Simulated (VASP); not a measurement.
Set up this calculation in VASP 6.6.1, as the native input.

```
Task                   : single point
Functional             : PBEsol
Potentials or basis    : VASP PAW PBE potentials, release 64 (Zr_sv, O)
Cutoff                 : 520 eV
k mesh                 : 9 × 9 × 8
Occupations            : gaussian, width 0.15 eV
Spin                   : no spin polarisation
Dipole correction      : no
Further INCAR settings : ALGO = Normal; EDIFF = 1e-06; NBANDS = 52
```

The structure of Zr3O lies in POSCAR:

```
Zr3O
1.0
    5.3613299101      0.0000000000      0.0000000000
   -2.6806649551      4.6430479003      0.0000000000
    0.0000000000      0.0000000000      5.5934754953
Zr O
6 2
Direct
    0.3663331157      0.0000000000      0.0000000000
    0.3663331157      0.3663331157      0.5000000000
    0.0000000000      0.3663331157      0.0000000000
    0.6336668843      0.0000000000      0.5000000000
    0.6336668843      0.6336668843      0.0000000000
    0.0000000000      0.6336668843      0.5000000000
    0.3333333333      0.6666666667      0.2500000000
    0.6666666667      0.3333333333      0.7500000000
```

This cell differs from its parent crystal: atoms shifted along a free coordinate, c/a of the conventional cell at fixed volume 1.0433.

One way to write it, as run:

INCAR

```
SYSTEM = Zr3O
ALGO = Normal
EDIFF = 1E-6
ENCUT = 520
GGA = PS
ISIF = 2
ISMEAR = 0
LASPH = .True.
LCHARG = .False.
LREAL = .False.
LWAVE = .False.
NBANDS = 52
NELM = 80
PREC = Accurate
SIGMA = 0.15
```

KPOINTS

```
k-points
0
Gamma
  9 9 8
  0 0 0
```

Potentials or basis: VASP PAW PBE potentials, release 64 (Zr_sv, O).

Launch:

```sh
$ cat potpaw_PBE.64/Zr_sv/POTCAR potpaw_PBE.64/O/POTCAR > POTCAR
$ mpirun -np 1 vasp_std > vasp.out
```

It gave:

```yaml
Pressure: 5.9 GPa
Largest_force: 1.621 eV/Å
Band_gap_on_the_k_mesh: zero (bands 42 and 43 overlap by 0.55 eV)
```

Caveat: the stress differs along the axes, from -3 to 10 GPa; the PAW data sets were made with another functional, which shifts forces and pressure a little.

Run time: 3.6 min on 1 thread of Intel(R) Xeon(R) 6975P-C (Granite Rapids), with other jobs on the host, peak memory 0.44 GiB.
